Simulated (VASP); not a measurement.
Wanted: the native input for a VASP 6.6.1 run.

| Quantity | Value |
| --- | --- |
| Task | single point |
| Functional | r2SCAN |
| Potentials or basis | VASP PAW PBE potentials, release 64 (Ta_pv, N) |
| Cutoff | 520 eV |
| k mesh | 18 × 18 × 16 |
| Occupations | gaussian, width 0.15 eV |
| Spin | no spin polarisation |
| Dipole correction | no |
| Further INCAR settings | ALGO = Normal; EDIFF = 1e-06; NBANDS = 15 |

The system is TaN.

```xyz
2
Lattice="2.9380 -0.0881 0.0000 -1.5453 2.5885 0.0000 0.0000 0.0000 2.8830" Properties=species:S:1:pos:R:3 pbc="T T T"
Ta   -0.0509    1.6963    1.4415
N     0.0000    0.0000    0.0000
```

This cell differs from its parent crystal: strain -0.0600 x Voigt [0, 0, 0, 0, 0, 1].

One way to write it, as run:

POSCAR

```
TaN
1.0
    2.9379988584     -0.0881399658      0.0000000000
   -1.5453308786      2.5884516306      0.0000000000
    0.0000000000      0.0000000000      2.8830000000
Ta N
1 1
Direct
    0.3333333333      0.6666666667      0.5000000000
    0.0000000000      0.0000000000      0.0000000000
```

INCAR.step1

```
SYSTEM = TaN
ALGO     = Normal         ! electronic algorithm
EDIFF    = 1E-4           ! SCF threshold, eV
ENCUT    = 520            ! plane-wave cutoff, eV
GGA      = PE             ! functional
ISMEAR   = 0              ! smearing method
LASPH    = .True.         ! aspherical terms in the spheres
LCHARG   = .False.        ! write CHGCAR
LREAL    = .False.        ! projectors in reciprocal space
LWAVE    = .True.         ! write WAVECAR
NBANDS   = 15             ! bands
NELM     = 80             ! most SCF steps
PREC     = Accurate       ! precision mode
SIGMA    = 0.15           ! smearing width, eV
```

INCAR.step2

```
SYSTEM = TaN
ALGO     = Normal         ! electronic algorithm
EDIFF    = 1E-6           ! SCF threshold, eV
ENCUT    = 520            ! plane-wave cutoff, eV
ISIF     = 2              ! what is computed and relaxed
ISMEAR   = 0              ! smearing method
ISTART   = 1            
LASPH    = .True.         ! aspherical terms in the spheres
LCHARG   = .False.        ! write CHGCAR
LMIXTAU  = .True.       
LREAL    = .False.        ! projectors in reciprocal space
LWAVE    = .False.        ! write WAVECAR
METAGGA  = R2SCAN         ! meta-GGA
NBANDS   = 15             ! bands
NELM     = 80             ! most SCF steps
PREC     = Accurate       ! precision mode
SIGMA    = 0.15           ! smearing width, eV
```

KPOINTS

```
k-points
0
Gamma
  18 18 16
  0 0 0
```

Potentials or basis: VASP PAW PBE potentials, release 64 (Ta_pv, N).

Command:

```bash
$ cat potpaw_PBE.64/Ta_pv/POTCAR potpaw_PBE.64/N/POTCAR > POTCAR
$ cp INCAR.step1 INCAR
$ mpirun -np 1 vasp_std > vasp.out
$ cp INCAR.step2 INCAR
$ mpirun -np 1 vasp_std > vasp.out
```

It gave:

| Quantity | Value |
| --- | --- |
| Pressure | 2.4 GPa |
| Largest force | 0.095 eV/Å |
| Band gap on the k mesh | zero (bands 8 and 9 overlap by 0.04 eV) |

Caveat: the cell differs from its parent crystal (strain -0.0600 x Voigt [0, 0, 0, 0, 0, 1]); the PAW data sets were made with another functional, which shifts forces and pressure a little; spin-orbit coupling is left out, which moves the levels of the heavy elements.

Run time: 12 min on 1 thread of Intel(R) Xeon(R) 6975P-C (Granite Rapids), with other jobs on the host, peak memory 0.56 GiB.
